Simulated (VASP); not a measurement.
# CoO in VASP: a series of runs, part 2 of 2

VASP 6.6.1.

### Step 4. Single point, PBE, collinear spin, ferromagnetic start (atoms moved at random)

Input file INCAR:

```
ALGO = Normal
EDIFF = 1E-6
ENCUT = 520
GGA = PE
ISIF = 2
ISMEAR = -1
ISPIN = 2
LASPH = True
LCHARG = False
LMAXMIX = 4
LORBIT = 11
LREAL = False
LWAVE = False
MAGMOM = 2 0
NBANDS = 18
NELM = 150
PREC = Accurate
SIGMA = 0.05
```

Input file KPOINTS:

```
k-points
0
Gamma
  10 10 10
```

Input file POSCAR:

```
CoO
1.0
    2.5705263100      0.0000000000      0.0000000000
    0.0000000000      2.5705263100      0.0000000000
    0.0000000000      0.0000000000      2.5705263100
Co O
1 1
Direct
    0.0128040000      0.0027270000     -0.0036410000
    0.4838740000      0.5022530000      0.5003610000
```

The run is started by

```bash
> cat potpaw_PBE.64/Co/POTCAR potpaw_PBE.64/O/POTCAR > POTCAR
> mpirun -np 1 vasp_std > vasp.out
```

It used 320 s of CPU time on 1 thread of AMD EPYC 7R13 Processor (Zen 3) (shared host).

Results (log left out):

| Quantity | Value |
| --- | --- |
| Free energy | -12.3762 eV |
| Pressure | 11.6 GPa |
| Largest force | 0.025 eV/Å |
| Band gap on the k mesh | zero (filled and empty bands overlap) |
| Net moment | 3.00 μB per cell |
| Site moments | Co +2.49; O +0.45 μB |
| Valence electrons inside the program's atomic spheres | Co 7.90; O 4.96 |

Forces on the atoms (eV/Å):
```
Co  -0.024 -0.001  0.004
O    0.024  0.001 -0.004
```

Stress tensor (GPa, compression positive):
```
11.54  0.02 -0.13
 0.02 11.63  0.00
-0.13  0.00 11.63
```

Levels at points of the mesh, in eV from the Fermi level:
Spin up:
| k point | band 5 | band 6 | band 7 | band 8 | band 9 | band 10 | band 11 | band 12 | band 13 | band 14 |
| --- | --- | --- | --- | --- | --- | --- | --- | --- | --- | --- |
| (0.00, 0.00, 0.00) | -3.06 | -2.87 | -2.53 | -2.43 | -2.43 | 1.06 | 15.69 | 15.79 | 20.75 | 20.75 |
| (0.50, 0.00, 0.00) | -4.11 | -2.45 | -1.58 | -0.28 | -0.28 | 6.52 | 8.53 | 16.59 | 18.18 | 18.18 |
| (0.00, 0.50, 0.00) | -4.11 | -2.43 | -1.59 | -0.32 | -0.26 | 6.54 | 8.50 | 16.62 | 18.17 | 18.26 |
| (0.00, 0.00, 0.50) | -4.11 | -2.43 | -1.59 | -0.32 | -0.26 | 6.54 | 8.50 | 16.62 | 18.17 | 18.26 |
| (0.50, 0.50, 0.00) | -3.25 | -3.15 | -3.13 | -1.92 | -1.55 | 5.96 | 11.63 | 11.68 | 17.25 | 25.09 |
| (0.00, 0.50, 0.50) | -3.23 | -3.12 | -3.12 | -1.93 | -1.55 | 6.00 | 11.63 | 11.64 | 17.22 | 24.93 |
| (0.50, 0.00, 0.50) | -3.25 | -3.15 | -3.13 | -1.92 | -1.55 | 5.96 | 11.63 | 11.68 | 17.25 | 25.10 |
| (0.50, 0.50, 0.50) | -1.51 | -1.51 | -0.27 | -0.27 | -0.25 | 6.93 | 6.96 | 6.96 | 15.50 | 22.43 |
Spin down:
| k point | band 3 | band 4 | band 5 | band 6 | band 7 | band 8 | band 9 | band 10 |
| --- | --- | --- | --- | --- | --- | --- | --- | --- |
| (0.00, 0.00, 0.00) | -2.75 | -2.19 | -2.18 | -1.92 | 0.51 | 0.52 | 0.52 | 1.76 |
| (0.50, 0.00, 0.00) | -3.16 | -3.16 | -2.28 | 0.52 | 0.61 | 1.89 | 1.89 | 6.99 |
| (0.00, 0.50, 0.00) | -3.18 | -3.13 | -2.27 | 0.50 | 0.60 | 1.84 | 1.92 | 7.02 |
| (0.00, 0.00, 0.50) | -3.18 | -3.13 | -2.27 | 0.50 | 0.60 | 1.84 | 1.92 | 7.02 |
| (0.50, 0.50, 0.00) | -6.02 | -2.29 | -1.28 | -0.43 | -0.28 | -0.13 | 0.72 | 7.02 |
| (0.00, 0.50, 0.50) | -6.04 | -2.30 | -1.26 | -0.29 | -0.27 | -0.25 | 0.71 | 7.07 |
| (0.50, 0.00, 0.50) | -6.02 | -2.29 | -1.28 | -0.43 | -0.28 | -0.12 | 0.72 | 7.02 |
| (0.50, 0.50, 0.50) | -6.55 | -6.53 | 0.75 | 0.77 | 2.18 | 2.18 | 2.23 | 7.27 |

Caveat: the cell differs from its parent crystal (atoms moved at random); a cell with one magnetic atom can't hold antiferromagnetic order, which such compounds often take; semilocal functionals often make such compounds metallic where correlation or magnetic order opens a gap, which also shifts bond lengths.

### Step 5. Single point, PBE

This run uses another cell than the first one, of 8.49 Å³/atom, 1.064 times its volume.

Input file INCAR:

```
SYSTEM = CoO
PREC = Accurate
ENCUT = 520
EDIFF = 1E-6
ISMEAR = -1
SIGMA = 0.05
LREAL = .FALSE.
LASPH = .TRUE.
NELM = 100
ALGO = Normal
ISIF = 2
LWAVE = .FALSE.
LCHARG = .FALSE.
GGA = PE
NBANDS = 14
```

Input file KPOINTS:

```
Automatic mesh
0
G
  10 10 10
  0 0 0
```

Input file POSCAR:

```
CoO
1.0
    2.5705263100      0.0000000000      0.0000000000
    0.0000000000      2.5705263100      0.0000000000
    0.0000000000      0.0000000000      2.5705263100
Co O
1 1
Direct
    0.0000000000      0.0000000000      0.0000000000
    0.5000000000      0.5000000000      0.5000000000
```

The run is started by

```bash
> cat potpaw_PBE.64/Co/POTCAR potpaw_PBE.64/O/POTCAR > POTCAR
> mpirun -np 1 vasp_std > vasp.out
```

Run time: 18 s. Hardware: 1 thread of Intel Xeon 8259CL, shared host; peak memory 0.13 GiB.

Results (log left out):

```yaml
Free_energy: -11.8894 eV
Pressure: -4.0 GPa
```

Levels at points of the mesh, in eV from the Fermi level:
| k point | band 4 | band 5 | band 6 | band 7 | band 8 | band 9 | band 10 | band 11 |
| --- | --- | --- | --- | --- | --- | --- | --- | --- |
| (0.00, 0.00, 0.00) | -3.06 | -3.03 | -3.03 | -0.42 | -0.42 | -0.42 | 1.44 | 16.26 |
| (0.50, 0.00, 0.00) | -4.00 | -2.59 | -0.32 | -0.03 | 0.86 | 0.86 | 6.83 | 8.93 |
| (0.50, 0.50, 0.00) | -2.58 | -2.14 | -1.30 | -1.14 | -1.14 | 0.23 | 6.88 | 11.90 |
| (0.50, 0.50, 0.50) | -7.19 | 0.28 | 0.28 | 1.17 | 1.17 | 1.17 | 7.35 | 7.35 |

Caveat: an odd number of electrons without spin polarisation forces a metal; a magnetic or distorted state may lie lower; the run has no spin polarisation; semilocal functionals often make such compounds metallic where correlation or magnetic order opens a gap, which also shifts bond lengths. Spin polarisation is off, so any magnetic state and its effect on volume and gap are missing.

### Step 6. Summary

```csv
spin,cell,gap on the mesh (eV),pressure (GPa),moment (μB)
"collinear, ferromagnetic start","a = 2.518 Å, 2 atoms",none,28.5,2.99
"collinear, ferromagnetic start","a = 2.553 Å, 2 atoms",none,16.2,3.00
"collinear, ferromagnetic start","a = 2.571 Å, 2 atoms",none,11.6,3.00
off,"a = 2.571 Å, 2 atoms",none,-4.0,-
```

Some of these runs hold the atoms at other places in the same cell, which the table doesn't show; runs alike in all that it shows share one row.

Alike in all rows: task single point; level PBE; potentials or basis VASP PAW PBE potentials, release 64 (Co, O); k mesh 10 × 10 × 10; cutoff (eV) 520; smearing fermi-dirac 0.05 eV.

Caveats: semilocal functionals often make such compounds metallic where correlation or magnetic order opens a gap, which also shifts bond lengths; a cell with one magnetic atom can't hold antiferromagnetic order, which such compounds often take (some runs); an odd number of electrons without spin polarisation forces a metal (some runs); a magnetic or distorted state may lie lower (some runs).

Total energies depend on the potentials used, so only differences within one code and one set of settings carry meaning.
